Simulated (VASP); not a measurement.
## CdSe: single point with BLYP

Crystal: CdSe.

```
CELL_PARAMETERS angstrom
4.30000 0.00000 0.00000
-2.15000 3.72391 0.00000
0.00000 0.00000 7.02000
ATOMIC_POSITIONS crystal
Cd 0.33333 0.66667 0.00000
Cd 0.66667 0.33333 0.50000
Se 0.33333 0.66667 0.38500
Se 0.66667 0.33333 0.88500
```

```yaml
Program: VASP 6.6.1
Task: single point
Functional: BLYP
Potentials_or_basis: VASP PAW PBE potentials, release 64 (Cd, Se)
Cutoff: 500 eV
k_mesh: 6 × 6 × 4
Occupations: methfessel-paxton, width 0.1 eV
Spin: no spin polarisation
Dipole_correction: no
Further_INCAR_settings: ALGO = Normal; EDIFF = 1e-06; NBANDS = 26
```

The pressure is 6.4 GPa and the largest force is 0.318 eV/Å. The band gap on the k mesh is 0.66 eV.

Forces in eV/Å, atoms in the order of the input:
```
Cd   0.000  0.000  0.318
Cd   0.000  0.000  0.318
Se   0.000  0.000 -0.318
Se   0.000  0.000 -0.318
```

Stress tensor (GPa, compression positive):
```
7.12 0.00 0.00
0.00 7.12 0.00
0.00 0.00 4.90
```

Levels at points of the mesh, in eV from the valence-band top:
| k point | band 14 | band 15 | band 16 | band 17 | band 18 | band 19 | band 20 | band 21 | band 22 | band 23 |
| --- | --- | --- | --- | --- | --- | --- | --- | --- | --- | --- |
| (0.00, 0.00, 0.00) | -0.71 | -0.71 | -0.01 | 0.00 | 0.00 | 0.66 | 2.09 | 5.88 | 5.88 | 6.14 |
| (0.50, 0.00, 0.00) | -3.72 | -2.54 | -1.84 | -1.22 | -0.83 | 3.20 | 3.32 | 4.87 | 6.13 | 6.69 |
| (0.00, 0.00, 0.50) | -2.57 | -0.37 | -0.37 | -0.37 | -0.37 | 2.30 | 2.30 | 5.87 | 5.87 | 6.27 |
| (0.50, 0.00, 0.50) | -4.23 | -1.37 | -1.37 | -1.28 | -1.28 | 3.00 | 3.00 | 4.82 | 4.82 | 7.83 |

Wall time 88 s on 1 thread of Intel Xeon 8481C, on a shared host, peak memory 0.24 GiB.

Caveat: the cell stands under pressure; semilocal functionals underestimate gaps, and a narrow one can read as zero; the PAW data sets were made with another functional, which shifts forces and pressure a little.
